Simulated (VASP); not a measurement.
Here is a VASP 6.6.1 calculation.

The input POSCAR:

```
InAs
1.0
    0.0000000000      2.8384167465      2.8384167465
    2.8384167465      0.0000000000      2.8384167465
    2.8384167465      2.8384167465      0.0000000000
In As
1 1
Direct
    0.5000000000      0.5000000000      0.5000000000
    0.0000000000      0.0000000000      0.0000000000
```

File INCAR.step1:

```
SYSTEM = InAs
PREC     = Accurate       ! precision mode
ENCUT    = 550            ! plane-wave cutoff, eV
ISMEAR   = -1             ! smearing method
SIGMA    = 0.05           ! smearing width, eV
LREAL    = .False.        ! projectors in reciprocal space
LASPH    = .True.         ! aspherical terms in the spheres
NELM     = 120            ! most SCF steps
NBANDS   = 16             ! bands
GGA      = PE             ! functional
ALGO     = Normal         ! electronic algorithm
EDIFF    = 1E-5           ! SCF threshold, eV
LWAVE    = .True.         ! write WAVECAR
LCHARG   = .False.        ! write CHGCAR
GGA_COMPAT= .False.
```

The input INCAR.step2:

```
SYSTEM = InAs
PREC     = Accurate       ! precision mode
ENCUT    = 550            ! plane-wave cutoff, eV
EDIFF    = 1E-6           ! SCF threshold, eV
ISMEAR   = -1             ! smearing method
SIGMA    = 0.05           ! smearing width, eV
LREAL    = .False.        ! projectors in reciprocal space
LASPH    = .True.         ! aspherical terms in the spheres
NELM     = 120            ! most SCF steps
ALGO     = Normal         ! electronic algorithm
ISIF     = 2              ! what is computed and relaxed
LWAVE    = .False.        ! write WAVECAR
LCHARG   = .False.        ! write CHGCAR
METAGGA  = R2SCAN         ! meta-GGA
LMIXTAU  = .True.       
NBANDS   = 16             ! bands
ISTART   = 1            
GGA_COMPAT= .False.
```

File KPOINTS:

```
regular mesh
0
Gamma
  8 8 8
  0 0 0
```

Potentials or basis: VASP PAW PBE potentials, release 64 (In_d, As).

Launch:

```bash
$ cat potpaw_PBE.64/In_d/POTCAR potpaw_PBE.64/As/POTCAR > POTCAR
$ cp INCAR.step1 INCAR
$ mpirun -np 1 vasp_std > vasp.out
$ cp INCAR.step2 INCAR
$ mpirun -np 1 vasp_std > vasp.out
```

Task: What does it give for the band gap on the k mesh?

Result: Zero (bands 9 and 10 overlap by 2.80 eV).

Task: Estimate the pressure.

Result: 0.4 GPa.

Caveat: the PAW data sets were made with another functional, which shifts forces and pressure a little; spin-orbit coupling is left out, which moves the levels of the heavy elements.

Timing: the r2SCAN single point behind this (2 atoms in its input) took 57 s (wall time) on one MPI rank of Intel Xeon Platinum 8259CL (Skylake/Cascade Lake). The host was shared, so the time is rough.
